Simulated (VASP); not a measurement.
# AlP in VASP: a series of runs, part 2 of 2

VASP 6.6.1.

## 3. Single point, PBE+D3(BJ) (layers slid over each other)

The input, INCAR:

```
SYSTEM = AlP
ALGO     = Normal         ! electronic algorithm
DIPOL    = 0.5 0.5 0.377
EDIFF    = 1E-6           ! SCF threshold, eV
ENCUT    = 400            ! plane-wave cutoff, eV
GGA      = PE             ! functional
GGA_COMPAT= .FALSE.      
IDIPOL   = 3            
ISIF     = 2              ! what is computed and relaxed
ISMEAR   = 0              ! smearing method
IVDW     = 12             ! dispersion correction
LASPH    = .TRUE.         ! aspherical terms in the spheres
LCHARG   = .FALSE.        ! write CHGCAR
LDIPOL   = .TRUE.       
LREAL    = .FALSE.        ! projectors in reciprocal space
LWAVE    = .FALSE.        ! write WAVECAR
NBANDS   = 16             ! bands
NELM     = 120            ! most SCF steps
NELMDL   = -8           
PREC     = Accurate       ! precision mode
SIGMA    = 0.05           ! smearing width, eV
```

The input, KPOINTS:

```
k-points
0
G
  9 9 1
  0 0 0
```

The input, POSCAR:

```
AlP
1.0
    3.9263056458      0.0000000000      0.0000000000
   -1.9631528229      3.4002804323      0.0000000000
    0.0000000000      0.0000000000     17.5175017991
Al P
2 2
Direct
    0.3333333333      0.6666666667      0.2573854966
    0.6666666667      0.8333333333      0.4976452635
    0.6666666667      0.3333333333      0.2568859448
    0.3333333333      1.1666666667      0.4971457117
```

Potentials or basis: VASP PAW PBE potentials, release 64 (Al, P).

Run with:

```console
cat potpaw_PBE.64/Al/POTCAR potpaw_PBE.64/P/POTCAR > POTCAR
mpirun -np 1 vasp_std > vasp.out
```

It took 2.9 min on 1 thread of Intel Xeon (Emerald Rapids), shared host; peak memory 0.3 GiB.

Results (log left out):

```
Free energy                : -19.3141 eV
Largest force              : 0.071 eV/Å
Band gap on the k mesh     : 1.94 eV (least direct gap 2.01 eV)
Dispersion energy per atom : -0.166 eV
```

Forces on the atoms (eV/Å):
```
Al  -0.029 -0.017  0.051
Al   0.029  0.017 -0.051
P    0.061  0.035  0.010
P   -0.061 -0.035 -0.010
```

Levels at points of the mesh, in eV from the valence-band top:
```tsv
k point	band 4	band 5	band 6	band 7	band 8	band 9	band 10	band 11	band 12	band 13
(0.00, 0.00, 0.00)	-1.65	-1.16	-1.14	-1.12	-1.11	1.99	2.49	4.27	4.33	4.35
```

Caveat: the cell differs from its parent crystal (layers slid over each other).

## 4. Single point, PBE+D3(BJ) (layers slid over each other)

The input, INCAR:

```
PREC = Accurate
ENCUT = 400
EDIFF = 1E-6
ISMEAR = 0
SIGMA = 0.05
LREAL = F
LASPH = T
NELM = 120
ALGO = Normal
ISIF = 2
LWAVE = F
LCHARG = F
LDIPOL = T
IDIPOL = 3
DIPOL = 0.5 0.5 0.377
GGA = PE
IVDW = 12
NBANDS = 16
GGA_COMPAT = F
NELMDL = -8
```

The input, KPOINTS:

```
regular mesh
0
Gamma
  9 9 1
```

The input, POSCAR:

```
AlP
1.0
    3.9263056458      0.0000000000      0.0000000000
   -1.9631528229      3.4002804323      0.0000000000
    0.0000000000      0.0000000000     17.5175017991
Al P
2 2
Direct
    0.3333333333      0.6666666667      0.2573854966
    0.5000000000      1.0000000000      0.4976452635
    0.6666666667      0.3333333333      0.2568859448
    0.1666666667      1.3333333333      0.4971457117
```

Potentials or basis: VASP PAW PBE potentials, release 64 (Al, P).

Run with:

```console
cat potpaw_PBE.64/Al/POTCAR potpaw_PBE.64/P/POTCAR > POTCAR
mpirun -np 1 vasp_std > vasp.out
```

OUTCAR:

```text
PREC = Accurate
   ENCUT = 400
   EDIFF = 1E-6
   ISMEAR = 0
   LREAL = F
   LASPH = T
   NELM = 120
   ISIF = 2
   GGA = PE
   IVDW = 12
   NELMDL = -8
 IVDW          = 12

 ion  position               nearest neighbor table
   1  0.333  0.667  0.257-   3 2.27   3 2.27   3 2.27
   2  0.500  0.000  0.498-   4 2.27   4 2.27   4 2.27
   3  0.667  0.333  0.257-   1 2.27   1 2.27   1 2.27
   4  0.167  0.333  0.497-   2 2.27   2 2.27   2 2.27

  LATTYP: Found a hexagonal cell.
 ALAT       =     3.9263056458
 C/A-ratio  =     4.4615736469
[... 662 lines left out ...]
  --------------------------------------------------------------------------------------
  -------------------------------------------------------------------------------------
  Total       0.04187    -0.26339    -0.60837     0.00000     0.18307     0.00000
  in kB       0.28684    -1.80440    -4.16782     0.00000     1.25417     0.00000
  external pressure =       -1.90 kB  Pullay stress =        0.00 kB

 VOLUME and BASIS-vectors are now :
 -----------------------------------------------------------------------------
  energy-cutoff  :      400.00
  volume of cell :      233.87
      direct lattice vectors                 reciprocal lattice vectors
     3.926305646  0.000000000  0.000000000     0.254692347  0.147046695  0.000000000
    -1.963152823  3.400280432  0.000000000     0.000000000  0.294093390  0.000000000
     0.000000000  0.000000000 17.517501799     0.000000000  0.000000000  0.057085766

 POSITION                                       TOTAL-FORCE (eV/Angst)
 -----------------------------------------------------------------------------------
     -0.00000      2.26685      4.50875         0.000000     -0.025203      0.105311
      1.96315      0.00000      8.71750        -0.000000      0.024853     -0.105738
      1.96315      1.13343      4.50000        -0.000000     -0.018349      0.034094
      0.00000      1.13343      8.70875         0.000000      0.018700     -0.033667
 -----------------------------------------------------------------------------------
    total drift:                                0.000000     -0.000000      0.000006

  FREE ENERGIE OF THE ION-ELECTRON SYSTEM (eV)
  ---------------------------------------------------
  free  energy   TOTEN  =       -19.3513026432 eV

  energy  without entropy=      -19.3513026432  energy(sigma->0) =      -19.35130264

 vacuum level on the upper side and lower side of the slab         3.363         3.418
```

OSZICAR:

```text
N       E                     dE             d eps       ncg     rms          rms(c)
DAV:   1     0.583102284950E+02    0.58310E+02   -0.43202E+03   800   0.583E+02
DAV:   2    -0.128314206492E+02   -0.71142E+02   -0.64348E+02  1160   0.112E+02
DAV:   3    -0.197454864567E+02   -0.69141E+01   -0.68444E+01  1136   0.375E+01
[... 15 lines left out ...]
DAV:  19    -0.186895373068E+02   -0.10668E-03   -0.28755E-06  1096   0.676E-03    0.602E-03
DAV:  20    -0.186896094979E+02   -0.72191E-04   -0.40864E-06  1024   0.612E-03    0.224E-03
DAV:  21    -0.186896196789E+02   -0.10181E-04   -0.36891E-07   920   0.212E-03    0.132E-03
DAV:  22    -0.186896222080E+02   -0.25290E-05   -0.10931E-07   848   0.118E-03    0.161E-04
DAV:  23    -0.186896225911E+02   -0.38313E-06   -0.20491E-08   888   0.575E-04
   1 F= -.19351303E+02 E0= -.19351303E+02  d E =-.315763E-13
```

stdout:

```text
POSCAR found type information on POSCAR AlP
 POSCAR found :  2 types and       4 ions
 scaLAPACK will be used
 LDA part: xc-table for (Slater+PW92), standard interpolation
 POSCAR, INCAR and KPOINTS ok, starting setup
 FFT: planning ... GRIDC
 FFT: planning ... GRID_SOFT
 FFT: planning ... GRID
 WAVECAR not read
 entering main loop
```

Run time: 3.9 min. Hardware: 1 thread of Intel Xeon (Emerald Rapids), shared host; peak memory 0.3 GiB.

Results:

```
Free energy                : -19.3513 eV
Largest force              : 0.109 eV/Å
Band gap on the k mesh     : 1.97 eV (least direct gap 1.99 eV)
Dispersion energy per atom : -0.165 eV
```

Forces in eV/Å, atoms in the order of the input:
```
Al   0.000 -0.025  0.105
Al   0.000  0.025 -0.106
P    0.000 -0.018  0.034
P    0.000  0.019 -0.034
```

Levels at points of the mesh, in eV from the valence-band top:
| k point | band 6 | band 7 | band 8 | band 9 | band 10 | band 11 |
| --- | --- | --- | --- | --- | --- | --- |
| (0.00, 0.00, 0.00) | -1.03 | -1.00 | -0.98 | 2.16 | 2.58 | 4.39 |

Caveat: the cell differs from its parent crystal (layers slid over each other).

## 5. Summary

| cell | gap on the mesh (eV) | largest force (eV/Å) |
| --- | --- | --- |
| as given, atomic positions A | 2.05 | 0.09 |
| as given, atomic positions B | 1.94 | 0.07 |
| as given, atomic positions C | 1.97 | 0.11 |

Alike in all rows: task single point; level PBE+D3(BJ); potentials or basis VASP PAW PBE potentials, release 64 (Al, P); no spin polarisation; k mesh 9 × 9 × 1; cutoff (eV) 400; smearing gaussian 0.05 eV.

Absolute energies hang on the potentials; compare differences alone.
